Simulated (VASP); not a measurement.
Here is a VASP 6.6.1 calculation.

File INCAR:

```
PREC = Accurate
ENCUT = 520
EDIFF = 1E-6
ISMEAR = 0
SIGMA = 0.1
LREAL = False
LASPH = True
NELM = 60
ALGO = Normal
ISIF = 2
LWAVE = False
LCHARG = True
GGA = PE
LELF = True
LVHAR = True
NBANDS = 22
```

Contents of KPOINTS:

```
regular mesh
0
Gamma
  3 3 4
```

File POSCAR:

```
Mg3O
1.0
    7.8654657562      0.0000000037      0.0000000000
   -3.9327328813      6.8116931556      0.0000000000
    0.0000000000      0.0000000000      2.8513726593
Mg O
6 2
Direct
    0.2108739802      0.4217479604      0.2500000000
    0.2108739802      0.7891260198      0.2500000000
    0.5782520396      0.7891260198      0.2500000000
    0.7891260198      0.5782520396      0.7500000000
    0.7891260198      0.2108739802      0.7500000000
    0.4217479604      0.2108739802      0.7500000000
    0.3333333333      0.6666666667      0.7500000000
    0.6666666667      0.3333333333      0.2500000000
```

Potentials or basis: VASP PAW PBE potentials, release 64 (Mg, O).

The run is started by

```sh
$ cat potpaw_PBE.64/Mg/POTCAR potpaw_PBE.64/O/POTCAR > POTCAR
$ mpirun -np 1 vasp_std > vasp.out
```

**Question.** What does it give for the band gap on the k mesh?

**Answer.** Zero (bands 12 and 13 overlap by 2.43 eV).

**Question.** Predict the largest force.

**Answer.** 0.045 eV/Å.

Forces in eV/Å, atoms in the order of the input:
```
Mg   0.000  0.045  0.000
Mg   0.039 -0.022  0.000
Mg  -0.039 -0.022  0.000
Mg   0.000 -0.045  0.000
Mg  -0.039  0.022  0.000
Mg   0.039  0.022  0.000
O    0.000  0.000  0.000
O    0.000  0.000  0.000
```

Caveat: the k points lie up to 0.55 Å⁻¹ apart, too coarse for converged energies and pressures of a metal.

Timing: the PBE single point behind this (8 atoms in its input) needed 19 s of wall time on one MPI rank of Intel Xeon 6975P-C (Granite Rapids). The host was shared with other jobs, which can slow a run.
